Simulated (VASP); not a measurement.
Runs of VASP 6.6.1 on Ge. The structure is that of space group I4_1/amd (No. 141), or close to it. The cells are those of the table. 

```tsv
task	cell	cutoff (eV)	gap on the mesh (eV)	pressure (GPa)
single point	a = 3.643 Å, angles 97.5, 97.5, 137.6°, 2 atoms	520	none	20.3
relaxation of cell and atoms	relaxed to 5 GPa from a = 3.900 Å, angles 97.4, 97.4, 138.0°, 2 atoms	600	none	4.9
single point	a = 3.726 Å, angles 97.5, 97.5, 137.6°, 2 atoms	520	none	10.2
single point	a = 3.843 Å, angles 97.6, 97.6, 137.3°, 2 atoms	520	none	(a)
relaxation of cell and atoms	relaxed to 10 GPa from a = 3.900 Å, angles 97.4, 97.4, 138.0°, 2 atoms	600	none	10.0
```

Alike in all rows: level LDA; potentials or basis VASP PAW LDA potentials, release 64 (Ge_d); no spin polarisation; k mesh 13 × 13 × 13; smearing fermi-dirac 0.05 eV.

Fill in the values left out.

(a) 0.1.

Caveats: the cell stands under pressure (at least some runs); the cell is relaxed towards a set pressure, so the run minimises the enthalpy, not the energy (at least some runs).

A k mesh can miss the band edges, and the runs leave out spin-orbit coupling on Ge.

A gap of «none» marks levels without a gap at the run's occupations.

Wall time of the runs with 2 atoms in the input: LDA single point (3 runs), 65 to 71 s each; LDA cell relaxation (2 runs), 4.4 to 5 min each. They ran on one MPI rank of Intel Xeon 6975P-C (Granite Rapids). Launch command: `mpirun -np 1 vasp_std > vasp.out`. The times give a sense of scale, and aren't a controlled comparison. The hosts were shared with other jobs, which can slow a run.
